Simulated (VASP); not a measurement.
# Ga (I4/mmm) in VASP: notebook, part 2 of 2

VASP 6.6.1. Earlier steps stand in the parts before.

### 4 Single point, PBEsol (strain +0.0300 x Voigt [0, 0, 1, 0, 0, 0])

Contents of INCAR:

```
ALGO = Fast ; EDIFF = 1E-6
ENCUT = 520 ; GGA = PS
ISIF = 2 ; ISMEAR = 0
LASPH = True ; LCHARG = True
LELF = True ; LREAL = False
LVHAR = True ; LWAVE = False
NBANDS = 12 ; NELM = 80
PREC = Accurate ; SIGMA = 0.15
```

Contents of KPOINTS:

```
k-points
0
Gamma
  24 24 24
```

Contents of POSCAR:

```
Ga
1.0
   -1.4040000000      1.4040000000      2.2958700000
    1.4040000000     -1.4040000000      2.2958700000
    1.4040000000      1.4040000000     -2.2958700000
Ga
1
Direct
    0.0000000000      0.0000000000      0.0000000000
```

Potentials or basis: VASP PAW PBE potentials, release 64 (Ga_d).

Started as:

```console
$ cat potpaw_PBE.64/Ga_d/POTCAR > POTCAR
$ mpirun -np 1 vasp_std > vasp.out
```

OUTCAR:

```text
EDIFF = 1E-6
   ENCUT = 520
   GGA = PS
   ISIF = 2
   ISMEAR = 0
   LASPH = True
   LREAL = False
   NELM = 80
   PREC = Accurate

 ion  position               nearest neighbor table
   1  0.000  0.000  0.000-

  LATTYP: Found a body centered tetragonal cell.
 ALAT       =     2.8080000000
 C/A-ratio  =     1.6352350427

  Lattice vectors:

 A1 = (  -1.4040000000,   1.4040000000,   2.2958700000)
 A2 = (   1.4040000000,  -1.4040000000,   2.2958700000)
 A3 = (   1.4040000000,   1.4040000000,  -2.2958700000)

Analysis of symmetry for initial positions (statically):
=====================================================================
 Subroutine PRICEL returns:
 Original cell was already a primitive cell.

 Routine SETGRP: Setting up the symmetry group for a
 body centered tetragonal supercell.

 Subroutine GETGRP returns: Found 16 space group operations
 (whereof 16 operations were pure point group operations)
 out of a pool of 16 trial point group operations.

The static configuration has the point symmetry D_4h.

Analysis of symmetry for dynamics (positions and initial velocities):
=====================================================================
 Subroutine PRICEL returns:
 Original cell was already a primitive cell.

 Routine SETGRP: Setting up the symmetry group for a
 body centered tetragonal supercell.

 Subroutine GETGRP returns: Found 16 space group operations
 (whereof 16 operations were pure point group operations)
 out of a pool of 16 trial point group operations.

The dynamic configuration has the point symmetry D_4h.

 Subroutine INISYM returns: Found 16 space group operations
 (whereof 16 operations are pure point group operations),
 and found     1 'primitive' translations

----------------------------------------------------------------------------------------

                                     Primitive cell

  volume of cell :      18.1026

[... 112 lines left out ...]
   LHFCALC =     F    Hartree Fock is set to
   AEXX    =    0.0000 exact exchange contribution
   IVDW    =     0    specifies the selected vdW correction
   LEPSILON=     F    determine dielectric tensor
   LRPA    =     F    only Hartree local field effects (RPA)
 non-spin polarized calculation
 RMM-DIIS sequential band-by-band and
 Gauss-broadening in eV      SIGMA  =   0.15
  energy-cutoff  :      520.00
  volume of cell :       18.10
 maximum number of plane-waves:       501
   NGX = 11   NGY = 11   NGZ = 11

 number of electron      12.9999992 magnetization

 Free energy of the ion-electron system (eV)
  ---------------------------------------------------
  ext. energy  EPLUGINS =         0.00000000
  ---------------------------------------------------
  free energy    TOTEN  =        -3.33530136 eV

  energy without entropy =       -3.33109494  energy(sigma->0) =       -3.33319815

 E-fermi :   5.7825     XC(G=0): -11.3585

 val. band max:        5.7782994298   @ k =  -0.2917   0.5000   0.2917
 cond. band min:       5.7909799684   @ k =   0.2500   0.2500   0.2083
 fundamental gap:      0.0126805386
 Fermi energy:         5.7825131133

 k-point     1 :       0.0000    0.0000    0.0000
  band No.  band energies     occupation
      1      -9.2009      2.00000
      2      -9.0517      2.00000
      3      -9.0404      2.00000
      4      -9.0404      2.00000
      5      -8.8852      2.00000
      6      -5.5855      2.00000
      7      18.3507      0.00000
      8      18.4952      0.00000
      9      18.4952      0.00000
     10      21.9579      0.00000
     11      22.1657      0.00000
     12      22.7706      0.00000
[... 331 lines left out ...]
 k-point    24 :       0.4583    0.0417   -0.0000
  band No.  band energies     occupation
      1      -9.1851      2.00000
      2      -9.1545      2.00000
      3      -9.0266      2.00000
      4      -8.8739      2.00000
      5      -8.8291      2.00000
      6       0.4078      2.00000
      7       2.2410      2.00000
      8      13.7660      0.00000
      9      17.1856      0.00000
     10      18.1089      0.00000
     11      20.6071      0.00000
     12      23.0118      0.00000

 [... further k-points ...]

------------------------ aborting loop because EDIFF is reached ----------------------------------------

  FORCE on cell =-STRESS in cart. coord.  units (eV):
  Direction    XX          YY          ZZ          XY          YZ          ZX
  --------------------------------------------------------------------------------------
  -------------------------------------------------------------------------------------
  Total       -0.1183992     -0.1183992     -0.1529084      0.0000000     -0.0000000      0.0000000
  in kB      -10.4789540    -10.4789540    -13.5331980      0.0000000     -0.0000000      0.0000000
  external PRESSURE =     -11.4970354 kB  Pullay stress =       0.0000000 kB

 VOLUME and BASIS-vectors are now :
 -----------------------------------------------------------------------------
  energy-cutoff  :      520.00
  volume of cell :       18.10
      direct lattice vectors                 reciprocal lattice vectors
    -1.404000000  1.404000000  2.295870000     0.000000000  0.356125356  0.217782366
     1.404000000 -1.404000000  2.295870000     0.356125356  0.000000000  0.217782366
     1.404000000  1.404000000 -2.295870000     0.356125356  0.356125356  0.000000000

 POSITION                                       TOTAL-FORCE (eV/Angst)
 -----------------------------------------------------------------------------------
      0.00000      0.00000      0.00000        -0.000000     -0.000000      0.000000
 -----------------------------------------------------------------------------------
    total drift:                                0.000000      0.000000      0.000000

  FREE ENERGIE OF THE ION-ELECTRON SYSTEM (eV)
  ---------------------------------------------------
  free  energy   TOTEN  =        -3.3353013597 eV

  energy  without entropy=       -3.3310949404  energy(sigma->0) =       -3.33319815
```

stdout:

```text
POSCAR found type information on POSCAR Ga
 POSCAR found :  1 types and       1 ions
 scaLAPACK will be used
 -----------------------------------------------------------------------------
|                                                                             |
|                                                                             |
|     You enforced a specific xc type in the INCAR file but a different       |
|     I HOPE YOU KNOW WHAT YOU ARE DOING!                                     |
|                                                                             |
 -----------------------------------------------------------------------------

 LDA part: xc-table for (Slater+PW92), standard interpolation
 POSCAR, INCAR and KPOINTS ok, starting setup
 FFT: planning ... GRIDC
 FFT: planning ... GRID_SOFT
 FFT: planning ... GRID
 WAVECAR not read
 entering main loop
```

Run time: 2.5 min. Hardware: 1 thread of Intel Xeon Platinum 8259CL at 2.50GHz (Skylake/Cascade Lake), shared host; peak memory 0.33 GiB.

What came out:

| Item | Value |
| --- | --- |
| Free energy | -3.3353 eV |
| Pressure | -1.1 GPa |
| Band gap on the k mesh | zero (an odd number of electrons rules out a gap without spin polarisation) |

Stress tensor (GPa, compression positive):
```
-1.05  0.00  0.00
 0.00 -1.05  0.00
 0.00  0.00 -1.35
```

Levels at points of the mesh, in eV from the Fermi level:
```csv
k point,band 4,band 5,band 6,band 7,band 8,band 9
"(0.00, 0.00, 0.00)",-14.82,-14.67,-11.37,12.57,12.71,12.71
"(0.50, 0.00, 0.00)",-14.65,-14.61,-4.91,-4.14,8.09,12.01
"(0.50, 0.50, 0.00)",-14.65,-14.53,-2.03,-1.18,3.85,4.99
"(0.50, 0.50, 0.50)",-14.62,-14.62,-4.23,-3.73,6.80,6.80
```

Caveat: the cell differs from its parent crystal (strain +0.0300 x Voigt [0, 0, 1, 0, 0, 0]); the PAW data sets were made with another functional, which shifts forces and pressure a little.

### 5 Single point, PBEsol (strain +0.0350 x Voigt [0, 0, 1, 0, 0, 0])

Contents of INCAR:

```
SYSTEM = Ga
PREC = Accurate
ENCUT = 520
EDIFF = 1E-6
ISMEAR = 0
SIGMA = 0.15
LREAL = .False.
LASPH = .True.
NELM = 100
ALGO = Fast
ISIF = 2
LWAVE = .False.
LCHARG = .False.
GGA = PS
NBANDS = 12
```

Contents of KPOINTS:

```
Automatic mesh
0
Gamma
  24 24 24
  0 0 0
```

Contents of POSCAR:

```
Ga
1.0
   -1.4040000000      1.4040000000      2.3070150000
    1.4040000000     -1.4040000000      2.3070150000
    1.4040000000      1.4040000000     -2.3070150000
Ga
1
Direct
    0.0000000000      0.0000000000      0.0000000000
```

Started as:

```console
$ cat potpaw_PBE.64/Ga_d/POTCAR > POTCAR
$ mpirun -np 1 vasp_std > vasp.out
```

It took 2.5 min on 1 thread of Intel Xeon Platinum 8259CL at 2.50GHz (Skylake/Cascade Lake), shared host; peak memory 0.33 GiB.

The run converged. Its results:

| Property | Result |
| --- | --- |
| Free energy | -3.3345 eV |
| Pressure | -1.4 GPa |
| Band gap on the k mesh | zero (an odd number of electrons rules out a gap without spin polarisation) |

Stress tensor (GPa, compression positive):
```
-1.26  0.00  0.00
 0.00 -1.26  0.00
 0.00  0.00 -1.67
```

Levels at points of the mesh, in eV from the Fermi level:
| k point | band 3 | band 4 | band 5 | band 6 | band 7 | band 8 | band 9 | band 10 |
| --- | --- | --- | --- | --- | --- | --- | --- | --- |
| (0.00, 0.00, 0.00) | -14.81 | -14.81 | -14.66 | -11.33 | 12.48 | 12.67 | 12.67 | 16.13 |
| (0.50, 0.00, 0.00) | -14.80 | -14.65 | -14.60 | -4.90 | -4.11 | 7.99 | 11.98 | 12.03 |
| (0.50, 0.50, 0.00) | -14.66 | -14.65 | -14.52 | -1.99 | -1.15 | 3.80 | 4.99 | 7.86 |
| (0.50, 0.50, 0.50) | -14.61 | -14.61 | -14.61 | -4.29 | -3.74 | 6.84 | 6.84 | 10.03 |

Caveat: the cell differs from its parent crystal (strain +0.0350 x Voigt [0, 0, 1, 0, 0, 0]); the PAW data sets were made with another functional, which shifts forces and pressure a little.

### 6 Summary

| cell | gap on the mesh (eV) | pressure (GPa) |
| --- | --- | --- |
| a = 3.002 Å, angles 124.2, 124.2, 82.8°, 1 atom | none | -0.1 |
| a = 3.019 Å, angles 124.6, 124.6, 82.3°, 1 atom | none | -0.6 |
| a = 3.035 Å, angles 124.9, 124.9, 81.7°, 1 atom | none | -1.1 |
| a = 3.044 Å, angles 125.1, 125.1, 81.4°, 1 atom | none | -1.4 |

Alike in all rows: task single point; level PBEsol; potentials or basis VASP PAW PBE potentials, release 64 (Ga_d); no spin polarisation; k mesh 24 × 24 × 24; cutoff (eV) 520; smearing gaussian 0.15 eV.

Caveats: the PAW data sets were made with another functional, which shifts forces and pressure a little.

Total energies depend on the potentials used, so only differences within one code and one set of settings carry meaning.

The gap in the log of VASP goes by the Fermi energy; the results here count the filled bands.